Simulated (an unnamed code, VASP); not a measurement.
## Si2SnB3 in VASP and in the unnamed code

INCAR

```
PREC = Accurate
ENCUT = 600
EDIFF = 1E-6
ISMEAR = 0
SIGMA = 0.1
LREAL = False
LASPH = True
NELM = 60
ALGO = Normal
ISIF = 3
LWAVE = False
LCHARG = False
GGA = PE
IBRION = 2
NSW = 90
EDIFFG = -0.04
```

The input KPOINTS:

```
regular mesh
0
Gamma
  6 6 2
```

File POSCAR:

```
Si2SnB3
1.0
    3.4196172832      0.0000000000      0.0000000000
   -1.7098086416      2.9614754385      0.0000000000
    0.0000000000      0.0000000000      8.1140710088
Si Sn B
2 1 3
Direct
    0.6666666667      0.3333333333      0.8833224455
    0.6666666667      0.3333333333      0.2808875268
    0.3333333333      0.6666666667      0.6147246174
    0.0000000000      0.0000000000      0.2451737394
    0.0000000000      0.0000000000      0.0341426239
    0.3333333333      0.6666666667      0.9417500569
```

Input for the unnamed code:

```yaml
crystal:
  lattice:
    - [3.4196172832, 0.0, 0.0]
    - [-1.7098086416, 2.9614754385, 0.0]
    - [0.0, 0.0, 8.1140710088]
  atoms:
    - { symbol: Si, position: [0.6666666667, 0.3333333333, 0.8833224455] }
    - { symbol: Si, position: [0.6666666667, 0.3333333333, 0.2808875268] }
    - { symbol: Sn, position: [0.3333333333, 0.6666666667, 0.6147246174] }
    - { symbol: B, position: [0.0, 0.0, 0.2451737394] }
    - { symbol: B, position: [0.0, 0.0, 0.0341426239] }
    - { symbol: B, position: [0.3333333333, 0.6666666667, 0.9417500569] }
basis:
  ecutwfc: 420
kpoints:
  mp_grid: { grid: [6, 6, 2] }
hamiltonian:
  xc: pbe
scf:
  occupations: { method: gaussian, width: 0.1 }
  lower_state_search: "off"
output:
  forces: true
  stress: true
  eigenvalues: true
relax:
  adjacent_minimum: "off"
  f_tol: 0.04
  max_steps: 70
  cell: { stress_tol: 0.4 }
```

Change from the starting cell: species swapped into the Pr2In3Cu type (P3m1, No. 156).

Alike in both runs: task relaxation of cell and atoms; functional PBE; k mesh 6 × 6 × 2; occupations gaussian, width 0.1 eV; no spin polarisation.

```csv
,VASP,unnamed code
version,VASP 6.6.1,unnamed code
potentials or method,"VASP PAW PBE potentials, release 64 (Si, Sn_d, B)","scalar-relativistic, plane waves, PAW"
plane-wave cutoff (eV),600,420
valence electrons in the cell,31,31
```

The unnamed code gave:

```
gap on the k mesh at the Fermi level, each at its own relaxed structure (eV)  : none
relaxed volume (Å³/atom)                                                      : 13.89
relaxed length of the cell vector where the two differ most in proportion (Å) : 3.387
```

**Question.** What did VASP give for the same quantities?

**Answer.** gap on the k mesh at the Fermi level, each at its own relaxed structure (eV): none; relaxed volume (Å³/atom): 13.86; relaxed length of the cell vector where the two differ most in proportion (Å): 3.385.

A gap of «none» marks a metal or a gap that the smearing closes.

The k mesh is coarse, so the values compare programs but aren't converged.

Run times:

- unnamed code: 54 s of wall time on 1 thread of an Intel Xeon at 2.5 GHz (Skylake/Cascade Lake), started by `dft run input.yaml --threads 1 --pin off --max-ram 2560MiB --backend cpu --events-out ev --progress --plain --runs-dir out`.

Each run was timed once on a shared host, so it is rough. The unnamed code's time covers its whole relaxation, of 10 steps. The unnamed code was a development build. These times show the scale of the cost.
